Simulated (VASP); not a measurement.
A run of VASP 6.6.1 is set up as follows.

Contents of POSCAR:

```
CuI
1.0
    0.0000000000      3.0120429050      3.0120429050
    3.0120429050      0.0000000000      3.0120429050
    3.0120429050      3.0120429050      0.0000000000
Cu I
1 1
Direct
    0.2500000000      0.2500000000      0.2500000000
    0.0000000000      0.0000000000      0.0000000000
```

File INCAR.step1:

```
SYSTEM = CuI
PREC = Accurate
ENCUT = 520
ISMEAR = 0
SIGMA = 0.01
LREAL = .FALSE.
LASPH = .TRUE.
NELM = 60
NBANDS = 16
GGA = PE
ALGO = Normal
EDIFF = 1E-4
LWAVE = .TRUE.
LCHARG = .FALSE.
```

File INCAR.step2:

```
SYSTEM = CuI
PREC = Accurate
ENCUT = 520
EDIFF = 1E-7
ISMEAR = 0
SIGMA = 0.01
LREAL = .FALSE.
LASPH = .TRUE.
NELM = 60
ALGO = Normal
ISIF = 2
LWAVE = .FALSE.
LCHARG = .FALSE.
METAGGA = R2SCAN
LMIXTAU = .TRUE.
NBANDS = 16
ISTART = 1
```

Contents of KPOINTS:

```
regular mesh
0
G
  6 6 6
  0 0 0
```

Potentials or basis: VASP PAW PBE potentials, release 64 (Cu, I).

Command:

```sh
$ cat potpaw_PBE.64/Cu/POTCAR potpaw_PBE.64/I/POTCAR > POTCAR
$ cp INCAR.step1 INCAR
$ mpirun -np 1 vasp_std > vasp.out
$ cp INCAR.step2 INCAR
$ mpirun -np 1 vasp_std > vasp.out
```

(1) Predict the band gap on the k mesh.

(2) Predict the pressure.

Answers

(1) 1.67 eV.

(2) 0.0 GPa.

Caveat: the PAW data sets were made with another functional, which shifts forces and pressure a little; spin-orbit coupling is left out, which moves the levels of the heavy elements.

Time and hardware: the r2SCAN single point behind this (2 atoms in its input) needed 62 s of wall time on one MPI rank of Intel Xeon Platinum 8259CL (Skylake/Cascade Lake). The host was shared, so the time is rough.
